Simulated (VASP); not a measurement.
# GdTiGeH (P4/nmm) in VASP: relaxation of cell and atoms with PBE

Aim: the relaxation of cell and atoms of GdTiGeH with PBE.

All numbers are computed with VASP 6.6.1; they aren't measurements. Logs are shortened: lines on timing, memory, paths and dates and some standing lists are left out, and cuts for length are marked.

## 1. The cell of the first run

It takes space group P4/nmm (No. 129, tetragonal). The conventional cell has a = 4.113 Å, b = 4.113 Å, c = 7.874 Å, α = 90.00°, β = 90.00°, γ = 90.00°. Gd (site symmetry 4mm) has 4 H at 2.46 Å and 4 Ge at 3.18 Å and 4 Ti at 3.31 Å within 3.4 Å. Within 3.2 Å of H (site symmetry -4m2) lie 4 Gd at 2.46 Å and 4 H at 2.91 Å. Ge (site symmetry 4mm) has 4 Ti at 2.43 Å and 4 Gd at 3.18 Å within 3.2 Å. Within 3.4 Å of Ti (site symmetry -4m2) lie 4 Ge at 2.43 Å and 4 Ti at 2.91 Å and 4 Gd at 3.31 Å.

## 2. Relaxation of cell and atoms, PBE, collinear spin, ferromagnetic start

INCAR

```
SYSTEM = GdTiGeH
ALGO = Normal
EDIFF = 1E-7
EDIFFG = -0.03
ENCUT = 600
GGA = PE
GGA_COMPAT = .False.
IBRION = 2
ISIF = 3
ISMEAR = -1
ISPIN = 2
KPAR = 4
LASPH = .True.
LCHARG = .False.
LMAXMIX = 6
LORBIT = 11
LREAL = .False.
LWAVE = .False.
MAGMOM = 7.48 7.48 -0.01 -0.01 -0.03 -0.03 -0.02 -0.02
NELM = 200
NELMIN = 4
NSW = 100
PREC = Accurate
SIGMA = 0.1
```

KPOINTS

```
k-points
0
Gamma
  6 6 3
  0 0 0
```

POSCAR

```
GdTiGeH
1.0
    4.1126034200      0.0000000000      0.0000000000
    0.0000000000      4.1126034200      0.0000000000
    0.0000000000      0.0000000000      7.8740068200
Gd H Ge Ti
2 2 2 2
Direct
    0.2500000000      0.2500000000      0.6709000000
    0.7500000000      0.7500000000      0.3291000000
    0.2500000000      0.7500000000      0.5000000000
    0.7500000000      0.2500000000      0.5000000000
    0.2500000000      0.2500000000      0.1643000000
    0.7500000000      0.7500000000      0.8357000000
    0.7500000000      0.2500000000      0.0000000000
    0.2500000000      0.7500000000      0.0000000000
```

Potentials or basis: VASP PAW PBE potentials, release 64 (Gd, H, Ge_d, Ti_sv).

Command:

```console
$ cat potpaw_PBE.64/Gd/POTCAR potpaw_PBE.64/H/POTCAR potpaw_PBE.64/Ge_d/POTCAR potpaw_PBE.64/Ti_sv/POTCAR > POTCAR
$ mpirun -np 4 vasp_std > vasp.out
```

OUTCAR:

```text
SYSTEM = GdTiGeH
   EDIFF = 1E-7
   EDIFFG = -0.03
   ENCUT = 600
   GGA = PE
   IBRION = 2
   ISIF = 3
   ISMEAR = -1
   ISPIN = 2
   LASPH = .True.
   LORBIT = 11
   LREAL = .False.
   NELM = 200
   NELMIN = 4
   NSW = 100
   PREC = Accurate

 ion  position               nearest neighbor table
   1  0.250  0.250  0.671-   6 3.18   6 3.18   6 3.18   6 3.18
   2  0.750  0.750  0.329-   5 3.18   5 3.18   5 3.18   5 3.18
   3  0.250  0.750  0.500-
   4  0.750  0.250  0.500-
   5  0.250  0.250  0.164-   7 2.43   8 2.43   8 2.43   7 2.43   2 3.18   2 3.18   2 3.18   2 3.18

   6  0.750  0.750  0.836-   7 2.43   8 2.43   7 2.43   8 2.43   1 3.18   1 3.18   1 3.18   1 3.18

   7  0.750  0.250  0.000-   5 2.43   6 2.43   6 2.43   5 2.43   8 2.91   8 2.91   8 2.91   8 2.91

   8  0.250  0.750  0.000-   5 2.43   6 2.43   5 2.43   6 2.43   7 2.91   7 2.91   7 2.91   7 2.91

  LATTYP: Found a simple tetragonal cell.
 ALAT       =     4.1126034200
 C/A-ratio  =     1.9146039664

  Lattice vectors:

 A1 = (   4.1126034200,   0.0000000000,   0.0000000000)
 A2 = (   0.0000000000,   4.1126034200,   0.0000000000)
 A3 = (   0.0000000000,   0.0000000000,   7.8740068200)

Analysis of symmetry for initial positions (statically):
=====================================================================
 Subroutine PRICEL returns:
 Original cell was already a primitive cell.

 Routine SETGRP: Setting up the symmetry group for a
 simple tetragonal supercell.

 Subroutine GETGRP returns: Found 16 space group operations
 (whereof  4 operations were pure point group operations)
 out of a pool of 16 trial point group operations.

The static configuration has the point symmetry C_2h.
 The point group associated with its full space group is D_4h.

Analysis of symmetry for dynamics (positions and initial velocities):
=====================================================================
 Subroutine PRICEL returns:
 Original cell was already a primitive cell.

 Routine SETGRP: Setting up the symmetry group for a
 simple tetragonal supercell.

 Subroutine GETGRP returns: Found 16 space group operations
 (whereof  4 operations were pure point group operations)
 out of a pool of 16 trial point group operations.

The dynamic configuration has the point symmetry C_2h.
[... 218 lines left out ...]
  Direction    XX          YY          ZZ          XY          YZ          ZX
  --------------------------------------------------------------------------------------
  -------------------------------------------------------------------------------------
  Total       -8.1143800     -8.1143800      2.6135745      0.0000000     -0.0000000      0.0000000
  in kB      -85.3181956    -85.3181956     27.4802831      0.0000000     -0.0000000      0.0000000
  external PRESSURE =     -47.7187027 kB  Pullay stress =       0.0000000 kB
[... 67 lines left out ...]
  FREE ENERGIE OF THE ION-ELECTRON SYSTEM (eV)
  ---------------------------------------------------
  free  energy   TOTEN  =       -59.9156230417 eV

  energy  without entropy=      -59.6860589343  energy(sigma->0) =      -59.80084099

[... ionic steps 4 to 15 ...]

--------------------------------------- Ionic step       16  -------------------------------------------

 number of electron      89.9999979 magnetization      14.5804062

------------------------ aborting loop because EDIFF is reached ----------------------------------------
[... 79 lines left out ...]
--------------------------------------- Ionic step       18  -------------------------------------------

 number of electron      89.9999977 magnetization      14.5672982

 Free energy of the ion-electron system (eV)
  ---------------------------------------------------
  ext. energy  EPLUGINS =         0.00000000
  ---------------------------------------------------
  free energy    TOTEN  =       -60.69664219 eV

  energy without entropy =      -60.50529621  energy(sigma->0) =      -60.60096920

 E-fermi :   5.4605     XC(G=0): -11.1126

 val. band max:        5.4370709198   @ k =   0.3333   0.1667   0.0000
 cond. band min:       5.4635526370   @ k =   0.3333   0.0000   0.3333
 fundamental gap:      0.0264817172
 Fermi energy:         5.4604916332

 spin component 1

 k-point     1 :       0.0000    0.0000    0.0000
  band No.  band energies     occupation
      1     -51.2883      1.00000
      2     -51.1836      1.00000
      3     -39.3894      1.00000
      4     -39.3567      1.00000
      5     -27.6881      1.00000
      6     -27.6881      1.00000
[... 1189 lines left out ...]
     56       7.1033      0.00000
     57       7.8209      0.00000
 Fermi energy:         5.4604916332

 spin component 2

 k-point     1 :       0.0000    0.0000    0.0000
  band No.  band energies     occupation
      1     -51.1107      1.00000
      2     -51.0071      1.00000
      3     -36.2628      1.00000
      4     -36.2199      1.00000
      5     -27.4963      1.00000
      6     -27.4963      1.00000
[... 1189 lines left out ...]
     56       7.2186      0.00000
     57       7.9363      0.00000
 [bands above 57 left out]

------------------------ aborting loop because EDIFF is reached ----------------------------------------

  FORCE on cell =-STRESS in cart. coord.  units (eV):
  Direction    XX          YY          ZZ          XY          YZ          ZX
  --------------------------------------------------------------------------------------
  -------------------------------------------------------------------------------------
  Total       -0.1060619     -0.1060619     -0.1746025      0.0000000     -0.0000000      0.0000000
  in kB       -1.2835957     -1.2835957     -2.1130966      0.0000000     -0.0000000      0.0000000
  external PRESSURE =      -1.5600960 kB  Pullay stress =       0.0000000 kB
[... 23 lines left out ...]
  FREE ENERGIE OF THE ION-ELECTRON SYSTEM (eV)
  ---------------------------------------------------
  free  energy   TOTEN  =       -60.6966421927 eV

  energy  without entropy=      -60.5052962092  energy(sigma->0) =      -60.60096920

 reached required accuracy - stopping structural energy minimisation

 total charge

# of ion       s       p       d       f       tot
--------------------------------------------------
    1        2.026   5.620   0.526   7.004  15.175
    2        2.026   5.620   0.526   7.004  15.175
    3        0.538   0.006   0.000   0.000   0.544
    4        0.538   0.006   0.000   0.000   0.544
    5        1.127   1.360   9.996   0.000  12.483
    6        1.127   1.360   9.996   0.000  12.483
    7        2.198   6.127   1.918   0.000  10.243
    8        2.198   6.127   1.918   0.000  10.243
--------------------------------------------------
tot         11.777  26.227  24.880  14.007  76.891

 magnetization (x)

# of ion       s       p       d       f       tot
--------------------------------------------------
    1       -0.006  -0.082   0.083   6.800   6.796
    2       -0.006  -0.082   0.083   6.800   6.796
    3       -0.015   0.001   0.000   0.000  -0.015
    4       -0.015   0.001   0.000   0.000  -0.015
    5       -0.008  -0.028   0.005   0.000  -0.031
    6       -0.008  -0.028   0.005   0.000  -0.031
    7        0.002   0.005   0.189   0.000   0.196
    8        0.002   0.005   0.189   0.000   0.196
--------------------------------------------------
tot         -0.055  -0.207   0.555  13.600  13.893
```

OSZICAR:

```text
N       E                     dE             d eps       ncg     rms          rms(c)
DAV:   1     0.102946326589E+04    0.10295E+04   -0.37648E+04  7660   0.703E+03
DAV:   2     0.240599433601E+03   -0.78886E+03   -0.72336E+03  6986   0.122E+03
DAV:   3    -0.111507572693E+02   -0.25175E+03   -0.23410E+03  7110   0.326E+02
[... 640 lines left out ...]
DAV:   7    -0.606944441400E+02    0.21652E-05   -0.14115E-04  9160   0.129E-01    0.994E-02
DAV:   8    -0.606944483341E+02   -0.41941E-05   -0.47602E-05  9624   0.376E-02    0.117E-01
DAV:   9    -0.606944494496E+02   -0.11155E-05   -0.81308E-06  8720   0.155E-02    0.126E-01
DAV:  10    -0.606944493953E+02    0.54371E-07   -0.34522E-07  5484   0.890E-03
  13 F= -.60694449E+02 E0= -.60598215E+02  d E =-.216638E-01  mag=    14.4771
       N       E                     dE             d eps       ncg     rms
```

It took 68 min on 4 MPI ranks of AMD EPYC 9R45 (Zen 5), shared host; peak memory 0.59 GiB.

Results:

| Item | Value |
| --- | --- |
| Free energy | -60.6966 eV |
| Relaxed volume | 16.55 Å³/atom |
| Relaxed cell | a = 4.025 Å, b = 4.025 Å, c = 8.171 Å, α = 90.00°, β = 90.00°, γ = 90.00° |
| Space group after relaxing (to 0.1 Å) | P4/nmm (No. 129) |
| Pressure after relaxing | -0.2 GPa |
| Largest force after relaxing | 0.025 eV/Å |
| Net moment | 14.57 μB per cell |
| Site moments | Gd +6.80; H -0.01; Ge -0.03; Ti +0.20 μB |
| Valence electrons inside the program's atomic spheres | Gd 15.18; H 0.54; Ge 12.48; Ti 10.24 |

Forces on the atoms (eV/Å):
```
Gd   0.000  0.000 -0.018
Gd   0.000  0.000  0.018
H    0.000  0.000  0.000
H    0.000  0.000  0.000
Ge   0.000  0.000  0.025
Ge   0.000  0.000 -0.025
Ti   0.000  0.000  0.000
Ti   0.000  0.000  0.000
```

Stress tensor (GPa, compression positive):
```
-0.13  0.00  0.00
 0.00 -0.13  0.00
 0.00  0.00 -0.21
```

Final structure:
```
Gd H Ge Ti
1.0
     4.02515    0.00000    0.00000
     0.00000    4.02515    0.00000
     0.00000    0.00000    8.17104
Gd H Ge Ti
2 2 2 2
Direct
  0.25000 0.25000 0.64392
  0.75000 0.75000 0.35608
  0.25000 0.75000 0.50000
  0.75000 0.25000 0.50000
  0.25000 0.25000 0.21245
  0.75000 0.75000 0.78755
  0.75000 0.25000 0.00000
  0.25000 0.75000 0.00000
```

Caveat: spin-orbit coupling is left out, which moves the levels of the heavy elements; semilocal functionals describe open f shells poorly, which spoils levels, moments and volumes. The state reached can hang on the start; a lower one may exist.
